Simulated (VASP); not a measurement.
# Si2C3 (P1) in VASP: further runs

Runs on Si2C3. Level: PBE. Tasks: single point, relaxation of cell and atoms.

Program: VASP 6.6.1. These are calculated values, not measurements. Logs are shortened: lines on timing, memory, paths and dates and some standing lists are left out, and cuts for length are marked.

### Step 1. The cell of the first run

The typed cell holds 10 atoms: a = 2.625 Å, b = 2.625 Å, c = 22.939 Å, α = 87.08°, β = 91.26°, γ = 119.96°.

### Step 2. Single point, PBE

The input, INCAR:

```
ALGO = Normal ; EDIFF = 1E-6
ENCUT = 520 ; GGA = PE
ISIF = 2 ; ISMEAR = 0
LASPH = T ; LCHARG = T
LELF = T ; LREAL = F
LVHAR = T ; LWAVE = F
NBANDS = 31 ; NELM = 100
PREC = Accurate ; SIGMA = 0.2
```

The input, KPOINTS:

```
k-points
0
Gamma
  12 12 1
```

The input, POSCAR:

```
Si2C3
1.0
    2.6248581270      0.0014524466     -0.0283975045
   -1.3114542569      2.2727734374      0.0662810403
   -0.2571622544      0.5301965140     22.9311612683
Si C
4 6
Direct
    0.7181886185      0.3563433015      0.1958845842
    0.7137720820      0.3059214140      0.3044678694
    0.3298101474      0.6867613650      0.6954061471
    0.3254509268      0.6369151655      0.8040164790
    0.6613981505      0.3283936932      0.7497158439
    0.6047006869      0.3239836016     -0.0009184899
    0.6631011759      0.3533890919      0.5010681306
    0.2714617232      0.6572666940      0.9990918515
    0.3823128284      0.6644681287      0.2501805262
    0.3298036605      0.6865575445      0.5010870581
```

Potentials or basis: VASP PAW PBE potentials, release 64 (Si, C).

Run with:

```sh
$ cat potpaw_PBE.64/Si/POTCAR potpaw_PBE.64/C/POTCAR > POTCAR
$ mpirun -np 1 vasp_std > vasp.out
```

OUTCAR:

```text
EDIFF = 1E-6
   ENCUT = 520
   GGA = PE
   ISIF = 2
   ISMEAR = 0
   LASPH = T
   LREAL = F
   NELM = 100
   PREC = Accurate

 ion  position               nearest neighbor table
   1  0.718  0.356  0.196-   9 1.96   9 1.96   9 1.96   2 2.49
   2  0.714  0.306  0.304-   9 1.96   9 1.96   9 1.96   1 2.49
   3  0.330  0.687  0.695-   5 1.96   5 1.96   5 1.96   4 2.49
   4  0.325  0.637  0.804-   5 1.96   5 1.96   5 1.96   3 2.49
   5  0.661  0.328  0.750-   4 1.96   4 1.96   3 1.96   3 1.96   3 1.96   4 1.96
   6  0.605  0.324  0.999-   8 1.51   8 1.52   8 1.52
   7  0.663  0.353  0.501-  10 1.51  10 1.52  10 1.52
   8  0.271  0.657  0.999-   6 1.51   6 1.52   6 1.52
   9  0.382  0.664  0.250-   1 1.96   2 1.96   2 1.96   2 1.96   1 1.96   1 1.96
  10  0.330  0.687  0.501-   7 1.51   7 1.52   7 1.52

  LATTYP: Found a triclinic cell.
 ALAT       =     2.6250121361
 B/A-ratio  =     0.9999358409
 C/A-ratio  =     8.7736593435
 COS(alpha) =     0.0062658630
 COS(beta)  =     0.0920538157
 COS(gamma) =     0.4993961307

  Lattice vectors:

 A1 = (  -2.6248581270,  -0.0014524466,   0.0283975045)
 A2 = (  -1.3114542569,   2.2727734374,   0.0662810403)
 A3 = (  -2.3676958726,  -0.5316489606, -22.9027637638)

Analysis of symmetry for initial positions (statically):
=====================================================================
 Subroutine PRICEL returns:
 Original cell was already a primitive cell.

 Routine SETGRP: Setting up the symmetry group for a
 triclinic supercell.

 Subroutine GETGRP returns: Found  1 space group operations
 (whereof  1 operations were pure point group operations)
 out of a pool of  2 trial point group operations.

The static configuration has the point symmetry C_1 .

Analysis of symmetry for dynamics (positions and initial velocities):
=====================================================================
 Subroutine PRICEL returns:
 Original cell was already a primitive cell.

 Routine SETGRP: Setting up the symmetry group for a
 triclinic supercell.

 Subroutine GETGRP returns: Found  1 space group operations
 (whereof  1 operations were pure point group operations)
 out of a pool of  2 trial point group operations.

The dynamic configuration has the point symmetry C_1 .

 Subroutine INISYM returns: Found  1 space group operations
 (whereof  1 operations are pure point group operations),
 and found     1 'primitive' translations
[... 111 lines left out ...]
   EDIFF  = 0.1E-05   stopping-criterion for ELM
   LREAL  =      F    real-space projection
   EDIFFG = 0.1E-04   stopping-criterion for IOM
   NSW    =      0    number of steps for IOM
   IBRION =     -1    ionic relax: 0-MD 1-quasi-New 2-CG
   NFREE  =      0    steps in history (QN), initial steepest desc. (CG)
   ISIF   =      2    stress and relaxation
   ISYM   =      2    0-nonsym 1-usesym 2-fastsym
   POTIM  = 0.5000    time-step for ionic-motion
   TEBEG  =    0.0;   TEEND  =   0.0 temperature during run
   PSTRESS=    0.0 pullay stress
   NELECT =      40.0000    total number of electrons
   NUPDOWN=      -1.0000    fix difference up-down
   EMIN   =  10.00;   EMAX   =-10.00  energy-range for DOS
   EFERMI =   0.00;   METHOD = LEGACY
   ISMEAR =     0;   SIGMA  =   0.20  broadening in eV -4-tet -1-fermi 0-gaus
   EFERMI_NEDOS =   21; number of points for ismear=-14 and -15
   IALGO  =     38    algorithm
   IMIX   =      4    mixing-type and parameters
     AMIX     =   0.40;   BMIX     =  1.00
     AMIX_MAG =   1.60;   BMIX_MAG =  1.00
  volume/ion in A,a.u.               =      13.68        92.29
  Fermi-wavevector in a.u.,A,eV,Ry     =   1.086710  2.053584 16.067639  1.180938
  Thomas-Fermi vector in A             =   2.222853
   LORBIT       =      0    0 simple, 1 ext, 2 COOP (PROOUT), +10 PAW based schemes
   GGA     = PE    functional components
   LHFCALC =     F    Hartree Fock is set to
   AEXX    =    0.0000 exact exchange contribution
   IVDW    =     0    specifies the selected vdW correction
   LEPSILON=     F    determine dielectric tensor
   LRPA    =     F    only Hartree local field effects (RPA)
 non-spin polarized calculation
 Gauss-broadening in eV      SIGMA  =   0.20
  energy-cutoff  :      520.00
  volume of cell :      136.76
 maximum number of plane-waves:      3747
   NGX =  9   NGY =  9   NGZ = 85

 number of electron      39.9999999 magnetization

 Free energy of the ion-electron system (eV)
  ---------------------------------------------------
  ext. energy  EPLUGINS =         0.00000000
  ---------------------------------------------------
  free energy    TOTEN  =       -69.82385003 eV

  energy without entropy =      -69.78044150  energy(sigma->0) =      -69.80214576

 E-fermi :   4.7641     XC(G=0):  -9.2343

 val. band max:        4.7060638692   @ k =  -0.0833   0.0833  -0.0000
 cond. band min:       4.7989744464   @ k =   0.3333   0.3333   0.0000
 fundamental gap:      0.0929105772
 Fermi energy:         4.7641301317

 k-point     1 :       0.0000    0.0000    0.0000
  band No.  band energies     occupation
      1     -13.2497      2.00000
      2     -13.2494      2.00000
      3     -13.1831      2.00000
      4     -13.1825      2.00000
      5      -7.6957      2.00000
      6      -7.6939      2.00000
[... 805 lines left out ...]
     30      10.7563      0.00000
     31      12.2690      0.00000

 [... further k-points ...]
[... 5 lines left out ...]
  --------------------------------------------------------------------------------------
  -------------------------------------------------------------------------------------
  Total        0.2427000      0.1718619      0.1306683     -0.0618008     -0.0053725      0.0035705
  in kB        2.8433907      2.0134760      1.5308657     -0.7240375     -0.0629429      0.0418309
  external PRESSURE =       2.1292441 kB  Pullay stress =       0.0000000 kB

 VOLUME and BASIS-vectors are now :
 -----------------------------------------------------------------------------
  energy-cutoff  :      520.00
  volume of cell :      136.76
      direct lattice vectors                 reciprocal lattice vectors
     2.624858127  0.001452447 -0.028397505     0.380842587  0.219780535 -0.000810623
    -1.311454257  2.272773437  0.066281040    -0.000353643  0.440083859 -0.010179243
    -0.257162254  0.530196514 22.931161268     0.000472650 -0.000999862  0.043637200

 POSITION                                       TOTAL-FORCE (eV/Angst)
 -----------------------------------------------------------------------------------
      1.36744      0.91479      4.49509        -0.000760     -0.001383     -0.020864
      1.39405      0.85775      6.98181         0.001191     -0.002150      0.022188
     -0.21378      1.93003     15.98262        -0.000502      0.003823     -0.014390
     -0.18779      1.87432     18.47000         0.003803     -0.002354      0.016121
      1.11260      1.14482     17.19484        -0.003487     -0.001475     -0.001508
      0.90544      1.26693     22.91440         0.004854     -0.000503      0.005780
      1.14824      1.06980     11.49467         0.005186     -0.009552      0.004278
     -0.40636      2.02393     22.94619        -0.004623      0.000420     -0.004770
      0.06776      1.64339      5.77011        -0.000375      0.003621     -0.001273
     -0.16356      1.82654     11.52665        -0.005287      0.009552     -0.005560
 -----------------------------------------------------------------------------------
    total drift:                               -0.000125     -0.000064      0.000016

  FREE ENERGIE OF THE ION-ELECTRON SYSTEM (eV)
  ---------------------------------------------------
  free  energy   TOTEN  =       -69.8238500304 eV

  energy  without entropy=      -69.7804414955  energy(sigma->0) =      -69.80214576
```

OSZICAR:

```text
N       E                     dE             d eps       ncg     rms          rms(c)
DAV:   1     0.150559669477E+03    0.15056E+03   -0.17940E+04  4588   0.113E+03
DAV:   2    -0.614170149797E+02   -0.21198E+03   -0.20063E+03  5992   0.219E+02
DAV:   3    -0.762925043800E+02   -0.14875E+02   -0.14727E+02  5683   0.568E+01
[... 11 lines left out ...]
DAV:  15    -0.698238491962E+02    0.12157E-05   -0.25035E-04  5891   0.604E-02    0.187E-02
DAV:  16    -0.698238464881E+02    0.27081E-05   -0.98032E-05  5587   0.277E-02    0.660E-03
DAV:  17    -0.698238484540E+02   -0.19659E-05   -0.10535E-05  5656   0.127E-02    0.374E-03
DAV:  18    -0.698238502058E+02   -0.17518E-05   -0.71932E-06  4827   0.828E-03    0.335E-03
DAV:  19    -0.698238500304E+02    0.17544E-06   -0.29861E-06  4193   0.532E-03
   1 F= -.69823850E+02 E0= -.69802146E+02  d E =-.434085E-01
```

Run time: 3.7 min. Hardware: 1 thread of Intel Xeon 6975P-C (Granite Rapids), shared host; peak memory 0.38 GiB.

What came out:

| Item | Value |
| --- | --- |
| Free energy | -69.8239 eV |
| Pressure | 0.2 GPa |
| Largest force | 0.022 eV/Å |
| Band gap on the k mesh | zero (band 20 reaches 5.59 eV, above the bottom of band 21 at 4.54 eV) |

Forces in eV/Å, atoms in the order of the input:
```
Si  -0.001 -0.001 -0.021
Si   0.001 -0.002  0.022
Si  -0.001  0.004 -0.014
Si   0.004 -0.002  0.016
C   -0.003 -0.001 -0.002
C    0.005 -0.001  0.006
C    0.005 -0.010  0.004
C   -0.005  0.000 -0.005
C    0.000  0.004 -0.001
C   -0.005  0.010 -0.006
```

Levels at points of the mesh, in eV from the Fermi level:
```
           k point  band 18  band 19  band 20  band 21  band 22  band 23
(0.00, 0.00, 0.00)     0.81     0.82     0.82     3.37     4.17     4.74
(0.50, 0.00, 0.00)    -1.97    -0.78    -0.76    -0.13    -0.12     1.62
(0.00, 0.50, 0.00)    -1.97    -0.77    -0.76    -0.13    -0.12     1.62
(0.50, 0.50, 0.00)    -1.95    -0.76    -0.75    -0.13    -0.12     1.61
```

### Step 3. Relaxation of cell and atoms, PBE

This run uses another cell than the first one, of 13.35 Å³/atom, 0.976 times its volume.

The input, INCAR:

```
SYSTEM = Si2C3
PREC = Accurate
ENCUT = 600
EDIFF = 1E-7
ISMEAR = 0
SIGMA = 0.2
LREAL = .False.
LASPH = .True.
NELM = 100
ALGO = Normal
ISIF = 3
LWAVE = .False.
LCHARG = .False.
GGA = PE
IBRION = 2
NSW = 80
EDIFFG = -0.025
```

The input, KPOINTS:

```
regular mesh
0
Gamma
  12 12 1
  0 0 0
```

The input, POSCAR:

```
Si2C3
1.0
    2.5996390103      0.0419052976     -0.0155441945
   -1.2635284529      2.2464854430      0.0625638168
   -0.1371411245      0.5581922235     22.6636874152
Si C
4 6
Direct
    0.6615261931      0.3888741091      0.1950249045
    0.7943802743      0.4299602808      0.3046500372
    0.2809369209      0.6793662253      0.6943115718
    0.4100873810      0.6336294412      0.7953737476
    0.6293952223      0.3398235452      0.7585618601
    0.6131273167      0.3510020280     -0.0027907993
    0.6195630959      0.2986894618      0.5045507644
    0.2624378782      0.6376802304      0.9944484176
    0.3519606142      0.5008509700      0.2534242160
    0.3765851034      0.7401237082      0.5024452802
```

Potentials or basis: VASP PAW PBE potentials, release 64 (Si, C).

Run with:

```sh
$ cat potpaw_PBE.64/Si/POTCAR potpaw_PBE.64/C/POTCAR > POTCAR
$ mpirun -np 1 vasp_std > vasp.out
```

Wall time 71 min (1 thread of Intel Xeon 6975P-C (Granite Rapids), shared host); peak memory 0.51 GiB.

Results (log left out):

| Property | Result |
| --- | --- |
| Free energy | -69.8305 eV |
| Relaxed volume | 13.55 Å³/atom |
| Relaxed cell | a = 2.626 Å, b = 2.626 Å, c = 22.740 Å, α = 87.26°, β = 94.10°, γ = 120.02° |
| Space group after relaxing (to 0.05 Å) | P1 (No. 1) |
| Energy gained by relaxing | 610.9 meV/atom |
| Ionic steps | 35 |
| Pressure after relaxing | -0.1 GPa |
| Largest force after relaxing | 0.024 eV/Å |
| Band gap on the k mesh | zero (band 20 reaches 5.68 eV, above the bottom of band 21 at 4.64 eV) |

Forces in eV/Å, atoms in the order of the input:
```
Si  -0.014  0.013  0.014
Si   0.010 -0.006 -0.007
Si  -0.002 -0.007  0.003
Si  -0.006  0.008 -0.008
C    0.008  0.000  0.005
C    0.002  0.010  0.011
C   -0.007 -0.002  0.012
C   -0.002 -0.011 -0.006
C    0.004 -0.008 -0.008
C    0.007  0.002 -0.016
```

The path:
```tsv
step	energy change (eV)	largest force (eV/Å)	pressure (GPa)	volume (Å³)
1	0.0000	19.4869	23.21	133.47
2	2.3717	4.3564	-11.69	173.24
3	0.5617	3.8007	-12.21	166.50
4	-1.2045	3.5325	-12.24	160.47
5	-4.6168	3.8194	-7.73	146.68
6	-4.9806	3.1398	-0.46	140.01
7	-5.0377	2.8436	-3.46	142.18
8	-5.0432	2.8410	-2.86	141.70
9	-5.2683	4.3327	-0.43	138.30
10	-5.4672	1.1470	-2.21	139.65
11	-5.6798	0.7539	1.40	135.97
12	-5.6876	0.7331	2.40	135.14
13	-5.7983	1.0285	0.29	136.42
14	-5.8049	1.2129	-0.27	136.81
15	-5.9088	0.7818	-1.12	137.18
16	-5.9225	0.7640	-1.37	137.35
17	-5.9762	0.5636	0.02	136.08
18	-5.9770	0.5714	-0.14	136.21
19	-6.0084	0.3694	-0.02	135.96
20	-6.0184	0.3968	0.17	135.71
21	-6.0377	0.4078	-0.04	135.78
22	-6.0489	0.5936	-0.30	135.89
23	-6.0577	0.4668	-0.30	135.85
24	-6.0728	0.4641	-0.25	135.72
25	-6.0733	0.4877	-0.23	135.68
26	-6.0845	0.3634	-0.11	135.56
27	-6.0966	0.2180	0.26	135.23
28	-6.1005	0.1870	0.05	135.38
29	-6.1027	0.2280	-0.26	135.61
30	-6.1056	0.1333	-0.24	135.59
31	-6.1077	0.0714	-0.19	135.54
32	-6.1083	0.0534	-0.01	135.40
33	-6.1084	0.0414	0.11	135.31
34	-6.1085	0.0264	0.03	135.37
35	-6.1086	0.0237	-0.07	135.45
```

Final structure:
```
CELL_PARAMETERS angstrom
2.62461 0.00144 -0.09207
-1.31383 2.27339 0.06147
-0.82805 0.16397 22.72412
ATOMIC_POSITIONS crystal
Si 0.68419 0.33536 0.19608
Si 0.74320 0.32197 0.30594
Si 0.29928 0.67056 0.69452
Si 0.35905 0.65361 0.80432
C 0.66202 0.32885 0.74940
C 0.60448 0.32747 0.99594
C 0.66476 0.35278 0.50337
C 0.27122 0.66096 0.99596
C 0.38052 0.66236 0.25104
C 0.33127 0.68609 0.50342
```

Levels at points of the mesh, in eV from the Fermi level:
```
           k point  band 17  band 18  band 19  band 20  band 21  band 22  band 23  band 24
(0.00, 0.00, 0.00)     0.81     0.82     0.82     0.82     3.38     4.22     4.80     6.34
(0.50, 0.00, 0.00)    -1.97    -1.96    -0.78    -0.76    -0.14    -0.13     1.61     1.62
(0.00, 0.50, 0.00)    -1.97    -1.96    -0.78    -0.76    -0.14    -0.13     1.61     1.63
(0.50, 0.50, 0.00)    -1.97    -1.97    -0.78    -0.76    -0.14    -0.13     1.62     1.62
```
